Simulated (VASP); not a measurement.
Here is a VASP 6.6.1 calculation.

The input INCAR:

```
PREC = Accurate
ENCUT = 600
EDIFF = 1E-6
ISMEAR = -1
SIGMA = 0.08
LREAL = False
LASPH = True
NELM = 100
ALGO = Normal
ISIF = 4
LWAVE = False
LCHARG = False
GGA = PE
IBRION = 2
NSW = 50
EDIFFG = -0.005
```

File KPOINTS:

```
Automatic mesh
0
Gamma
  8 8 11
```

File POSCAR:

```
Li
1.0
    4.4738904461      0.0000000000      0.0000000000
   -2.2369452230      3.8745027801      0.0000000000
    0.0000000000      0.0000000000      2.6321584794
Li
3
Direct
    0.0000000000      0.0000000000      0.0000000000
    0.3333333333      0.6666666667      0.5000000000
    0.6666666667      0.3333333333      0.5000000000
```

Potentials or basis: VASP PAW PBE potentials, release 64 (Li_sv).

Launch:

```bash
$ cat potpaw_PBE.64/Li_sv/POTCAR > POTCAR
$ mpirun -np 1 vasp_std > vasp.out
```

What does it give for the band gap on the k mesh?

Zero (an odd number of electrons rules out a gap without spin polarisation).

Final structure:
```cif
data_structure
_symmetry_space_group_name_H-M 'P 1'
_symmetry_Int_Tables_number 1
_cell_length_a 4.4880
_cell_length_b 4.4880
_cell_length_c 2.6156
_cell_angle_alpha 90.000
_cell_angle_beta 90.000
_cell_angle_gamma 120.000
_cell_volume 45.63
loop_
_atom_site_label
_atom_site_type_symbol
_atom_site_fract_x
_atom_site_fract_y
_atom_site_fract_z
_atom_site_occupancy
Li1 Li 0.00000 0.00000 0.00000 1
Li2 Li 0.33333 0.66667 0.50000 1
Li3 Li 0.66667 0.33333 0.50000 1
```

Timing: the PBE cell relaxation behind this (3 atoms in its input) needed 14 s (wall time) on one MPI rank of Intel Xeon 6975P-C (Granite Rapids). The host was shared with other jobs, which can slow a run.
